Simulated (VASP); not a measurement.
# MgS (Imm2) in VASP: single point with LDA

Aim: the single point of MgS with LDA.

Program: VASP 6.6.1. These are calculated values, not measurements. Logs are shortened: lines on timing, memory, paths and dates and some standing lists are left out, and cuts for length are marked.

### 1 The cell of the first run

Symmetry: Imm2, No. 44, orthorhombic system. Conventional cell: a = 3.944 Å, b = 3.965 Å, c = 5.608 Å, α = 90.00°, β = 90.00°, γ = 90.00°. Mg (site symmetry mm2) has 4 S at 2.42 to 2.43 Å within 3.2 Å. S (site symmetry mm2) has 4 Mg at 2.42 to 2.43 Å within 3.2 Å.

### 2 Single point, LDA

File INCAR:

```
SYSTEM = MgS
PREC = Accurate
ENCUT = 600
EDIFF = 1E-6
ISMEAR = 0
SIGMA = 0.1
LREAL = .FALSE.
LASPH = .TRUE.
NELM = 120
ALGO = Normal
ISIF = 2
LWAVE = .FALSE.
LCHARG = .TRUE.
LELF = .TRUE.
LVHAR = .TRUE.
NBANDS = 16
GGA_COMPAT = .FALSE.
```

File KPOINTS:

```
Automatic mesh
0
G
  4 4 4
  0 0 0
```

File POSCAR:

```
MgS
1.0
    3.9652132767      0.0000000000      0.0000000000
    0.0000000000      5.6076583936      0.0000000000
    0.0000000000      0.0000000000      3.9437926211
Mg S
2 2
Direct
    0.0000000000      0.0000000000      0.0000000000
    0.5000000000      0.5000000000      0.5000000000
    0.0000000000      0.2500000000      0.5000000000
    0.5000000000      0.7500000000      0.0000000000
```

Potentials or basis: VASP PAW LDA potentials, release 64 (Mg, S).

Launch:

```sh
> cat potpaw_LDA.64/Mg/POTCAR potpaw_LDA.64/S/POTCAR > POTCAR
> mpirun -np 1 vasp_std > vasp.out
```

OUTCAR:

```text
SYSTEM = MgS
   PREC = Accurate
   ENCUT = 600
   EDIFF = 1E-6
   ISMEAR = 0
   LREAL = .FALSE.
   LASPH = .TRUE.
   NELM = 120
   ISIF = 2

 ion  position               nearest neighbor table
   1  0.000  0.000  0.000-   3 2.42   3 2.42   4 2.43   4 2.43
   2  0.500  0.500  0.500-   4 2.42   4 2.42   3 2.43   3 2.43
   3  0.000  0.250  0.500-   1 2.42   1 2.42   2 2.43   2 2.43
   4  0.500  0.750  0.000-   2 2.42   2 2.42   1 2.43   1 2.43

  LATTYP: Found a simple orthorhombic cell.
 ALAT       =     3.9437926211
 B/A-ratio  =     1.0054314863
 C/A-ratio  =     1.4218948440

  Lattice vectors:

 A1 = (   0.0000000000,   0.0000000000,   3.9437926211)
 A2 = (   3.9652132767,   0.0000000000,   0.0000000000)
 A3 = (   0.0000000000,   5.6076583936,   0.0000000000)

Analysis of symmetry for initial positions (statically):
=====================================================================
 Subroutine PRICEL returns following result:

  LATTYP: Found a body centered orthorhombic cell.
 ALAT       =     3.9437926211
 B/A-ratio  =     1.0054314863
 C/A-ratio  =     1.4218948440

  Lattice vectors:

 A1 = (  -1.9826066383,  -2.8038291968,  -1.9718963106)
 A2 = (   1.9826066383,  -2.8038291968,   1.9718963106)
 A3 = (  -1.9826066383,   2.8038291968,   1.9718963105)

   2 primitive cells build up your supercell.

 Routine SETGRP: Setting up the symmetry group for a
 simple orthorhombic supercell.

 Subroutine GETGRP returns: Found  4 space group operations
 (whereof  4 operations were pure point group operations)
 out of a pool of  8 trial point group operations.

The static configuration has the point symmetry C_2v.

Analysis of symmetry for dynamics (positions and initial velocities):
=====================================================================
 Subroutine PRICEL returns following result:

  LATTYP: Found a body centered orthorhombic cell.
 ALAT       =     3.9437926211
 B/A-ratio  =     1.0054314863
 C/A-ratio  =     1.4218948440

  Lattice vectors:

 A1 = (  -1.9826066383,  -2.8038291968,  -1.9718963106)
 A2 = (   1.9826066383,  -2.8038291968,   1.9718963106)
 A3 = (  -1.9826066383,   2.8038291968,   1.9718963105)

   2 primitive cells build up your supercell.

 Routine SETGRP: Setting up the symmetry group for a
 simple orthorhombic supercell.

 Subroutine GETGRP returns: Found  4 space group operations
 (whereof  4 operations were pure point group operations)
 out of a pool of  8 trial point group operations.

The dynamic configuration has the point symmetry C_2v.

 Subroutine INISYM returns: Found  4 space group operations
 (whereof  4 operations are pure point group operations),
 and found     2 'primitive' translations

----------------------------------------------------------------------------------------

                                     Primitive cell

  volume of cell :      43.8462

  direct lattice vectors                    reciprocal lattice vectors
    -1.982606638 -2.803829197 -1.971896311    -0.252193244 -0.178327553  0.000000000
     1.982606638 -2.803829197  1.971896311    -0.000000000 -0.178327553  0.253563028
    -1.982606638  2.803829197  1.971896311    -0.252193244  0.000000000  0.253563028

  length of vectors
     3.959868976  3.959868976  3.959868976     0.308872382  0.309991815  0.357625002

  position of ions in fractional coordinates (direct lattice)
     0.000000000  0.000000000  0.000000000
     0.750000000  0.250000000  0.500000000

  ion indices of the primitive-cell ions
   primitive index   ion index
                 1           1
                 2           3

----------------------------------------------------------------------------------------

 KPOINTS: Automatic mesh

Automatic generation of k-mesh.
 Grid dimensions read from file:
 generate k-points for:    4    4    4

 Generating k-lattice:

  Cartesian coordinates                     Fractional coordinates (reciprocal lattice)
     0.063048311  0.000000000  0.000000000     0.250000000  0.000000000  0.000000000
     0.000000000  0.044581888  0.000000000     0.000000000  0.250000000  0.000000000
     0.000000000  0.000000000  0.063390757     0.000000000  0.000000000  0.250000000

  Length of vectors
     0.063048311  0.044581888  0.063390757

  Shift w.r.t. Gamma in fractional coordinates (k-lattice)
     0.000000000  0.000000000  0.000000000

 Subroutine IBZKPT returns following result:
 ===========================================

 Found     27 irreducible k-points:

 Following reciprocal coordinates:
            Coordinates               Weight
  0.000000  0.000000  0.000000      1.000000
  0.250000  0.000000  0.000000      2.000000
  0.500000  0.000000  0.000000      1.000000
  0.000000  0.250000  0.000000      2.000000
  0.250000  0.250000  0.000000      4.000000
  0.500000  0.250000  0.000000      2.000000
[... 16 lines left out ...]
  0.250000  0.250000  0.500000      4.000000
  0.500000  0.250000  0.500000      2.000000
 [... further k-points ...]
   k-points           NKPTS =     27   k-points in BZ     NKDIM =     27   number of bands    NBANDS=     16
   number of dos      NEDOS =    301   number of ions     NIONS =      4
   total plane-waves  NPLWV =  49152
   dimension x,y,z NGX =    32 NGY =   48 NGZ =   32
   dimension x,y,z NGXF=    64 NGYF=   96 NGZF=   64
   ions per type =               2   2
   NGX,Y,Z   is equivalent  to a cutoff of  13.42, 14.23, 13.49 a.u.
   NGXF,Y,Z  is equivalent  to a cutoff of  26.83, 28.46, 26.98 a.u.
 SYSTEM =  MgS
   PREC   = accura    normal or accurate (medium, high low for compatibility)
   ISTART =      0    job   : 0-new  1-cont  2-samecut
   ICHARG =      2    charge: 1-file 2-atom 10-const
   ISPIN  =      1    spin polarized calculation?
   LNONCOLLINEAR =      F non collinear calculations
   LSORBIT =      F    spin-orbit coupling
   LASPH  =      T    aspherical Exc in radial PAW
   ENCUT  =  600.0 eV  44.10 Ry    6.64 a.u.   7.92 11.20  7.88*2*pi/ulx,y,z
   NELM   =    120;   NELMIN=  2; NELMDL= -5     # of ELM steps
   EDIFF  = 0.1E-05   stopping-criterion for ELM
   LREAL  =      F    real-space projection
   EDIFFG = 0.1E-04   stopping-criterion for IOM
   NSW    =      0    number of steps for IOM
   IBRION =     -1    ionic relax: 0-MD 1-quasi-New 2-CG
   NFREE  =      0    steps in history (QN), initial steepest desc. (CG)
   ISIF   =      2    stress and relaxation
   ISYM   =      2    0-nonsym 1-usesym 2-fastsym
   POTIM  = 0.5000    time-step for ionic-motion
   TEBEG  =    0.0;   TEEND  =   0.0 temperature during run
   PSTRESS=    0.0 pullay stress
   NELECT =      16.0000    total number of electrons
   NUPDOWN=      -1.0000    fix difference up-down
   EMIN   =  10.00;   EMAX   =-10.00  energy-range for DOS
   EFERMI =   0.00;   METHOD = LEGACY
   ISMEAR =     0;   SIGMA  =   0.10  broadening in eV -4-tet -1-fermi 0-gaus
   EFERMI_NEDOS =   21; number of points for ismear=-14 and -15
   IALGO  =     38    algorithm
   IMIX   =      4    mixing-type and parameters
     AMIX     =   0.40;   BMIX     =  1.00
     AMIX_MAG =   1.60;   BMIX_MAG =  1.00
  volume/ion in A,a.u.               =      21.92       147.94
  Fermi-wavevector in a.u.,A,eV,Ry     =   0.928526  1.754660 11.730408  0.862161
  Thomas-Fermi vector in A             =   2.054712
   LORBIT       =      0    0 simple, 1 ext, 2 COOP (PROOUT), +10 PAW based schemes
   GGA     = CA    functional components
   LHFCALC =     F    Hartree Fock is set to
   AEXX    =    0.0000 exact exchange contribution
   IVDW    =     0    specifies the selected vdW correction
   LEPSILON=     F    determine dielectric tensor
   LRPA    =     F    only Hartree local field effects (RPA)
 non-spin polarized calculation
 Gauss-broadening in eV      SIGMA  =   0.10
  energy-cutoff  :      600.00
  volume of cell :       87.69
 maximum number of plane-waves:      2950
 NGX is ok and might be reduce to    32

 number of electron      16.0000004 magnetization

 Free energy of the ion-electron system (eV)
  ---------------------------------------------------
  ext. energy  EPLUGINS =         0.00000000
  ---------------------------------------------------
  free energy    TOTEN  =       -18.77488986 eV

  energy without entropy =      -18.77488986  energy(sigma->0) =      -18.77488986

 E-fermi :   1.5901     XC(G=0):  -8.8912

 val. band max:        1.1305989576   @ k =   0.0000   0.0000   0.0000
 cond. band min:       4.4822292252   @ k =   0.0000   0.0000   0.0000
 fundamental gap:      3.3516302677
 Fermi energy:         1.5900838142

 k-point     1 :       0.0000    0.0000    0.0000
  band No.  band energies     occupation
      1     -10.2358      2.00000
      2      -9.2385      2.00000
      3      -1.8753      2.00000
      4       0.0089      2.00000
      5       0.0468      2.00000
      6       1.1122      2.00000
[... 8 lines left out ...]
     15      11.9045      0.00000
     16      11.9518      0.00000

 k-point     2 :       0.2500    0.0000    0.0000
  band No.  band energies     occupation
      1      -9.9945      2.00000
      2      -9.2540      2.00000
      3      -1.5240      2.00000
      4      -0.9042      2.00000
      5      -0.2679      2.00000
      6       0.2775      2.00000
[... 8 lines left out ...]
     15      10.5355      0.00000
     16      10.6926      0.00000

 k-point     3 :       0.5000    0.0000    0.0000
  band No.  band energies     occupation
      1      -9.5065      2.00000
      2      -9.5065      2.00000
      3      -1.4571      2.00000
      4      -1.4571      2.00000
      5      -0.3915      2.00000
      6      -0.3915      2.00000
[... 8 lines left out ...]
     15       9.7864      0.00000
     16       9.7864      0.00000
[... 362 lines left out ...]
 k-point    23 :       0.2500    0.2500    0.5000
  band No.  band energies     occupation
      1      -9.3618      2.00000
      2      -9.3618      2.00000
      3      -1.6984      2.00000
      4      -1.6984      2.00000
      5      -0.2914      2.00000
      6      -0.2914      2.00000
[... 8 lines left out ...]
     15      10.3427      0.00000
     16      10.3427      0.00000

 k-point    24 :       0.5000    0.2500    0.5000
  band No.  band energies     occupation
      1      -9.2285      2.00000
      2      -9.2285      2.00000
      3      -1.6725      2.00000
      4      -1.6725      2.00000
      5      -0.3407      2.00000
      6      -0.3407      2.00000
[... 8 lines left out ...]
     15      11.2357      0.00000
     16      11.2357      0.00000

 [... further k-points ...]
[... 5 lines left out ...]
  --------------------------------------------------------------------------------------
  -------------------------------------------------------------------------------------
  Total       -0.3515056     -0.3056108     -0.0166685      0.0000000      0.0000000      0.0000000
  in kB       -6.4221523     -5.5836359     -0.3045397      0.0000000      0.0000000      0.0000000
  external PRESSURE =      -4.1034427 kB  Pullay stress =       0.0000000 kB

 VOLUME and BASIS-vectors are now :
 -----------------------------------------------------------------------------
  energy-cutoff  :      600.00
  volume of cell :       87.69
      direct lattice vectors                 reciprocal lattice vectors
     3.965213277  0.000000000  0.000000000     0.252193244  0.000000000  0.000000000
     0.000000000  5.607658394  0.000000000     0.000000000  0.178327553  0.000000000
     0.000000000  0.000000000  3.943792621     0.000000000  0.000000000  0.253563028

 POSITION                                       TOTAL-FORCE (eV/Angst)
 -----------------------------------------------------------------------------------
      0.00000      0.00000      0.00000         0.000000     -0.035983      0.000000
      1.98261      2.80383      1.97190         0.000000     -0.035983      0.000000
      0.00000      1.40191      1.97190         0.000000      0.035983      0.000000
      1.98261      4.20574      0.00000        -0.000000      0.035983     -0.000000
 -----------------------------------------------------------------------------------
    total drift:                                0.000000     -0.000049     -0.000000

  FREE ENERGIE OF THE ION-ELECTRON SYSTEM (eV)
  ---------------------------------------------------
  free  energy   TOTEN  =       -18.7748898639 eV

  energy  without entropy=      -18.7748898639  energy(sigma->0) =      -18.77488986
```

It took 37 s on 1 thread of Intel Xeon 8481C, shared host; peak memory 0.19 GiB.

What came out:

* Free energy: -18.7749 eV
* Pressure: -0.4 GPa
* Largest force: 0.036 eV/Å
* Band gap on the k mesh: 3.35 eV

Forces in eV/Å, atoms in the order of the input:
```
Mg   0.000 -0.036  0.000
Mg   0.000 -0.036  0.000
S    0.000  0.036  0.000
S    0.000  0.036  0.000
```

A k mesh can miss the band edges.
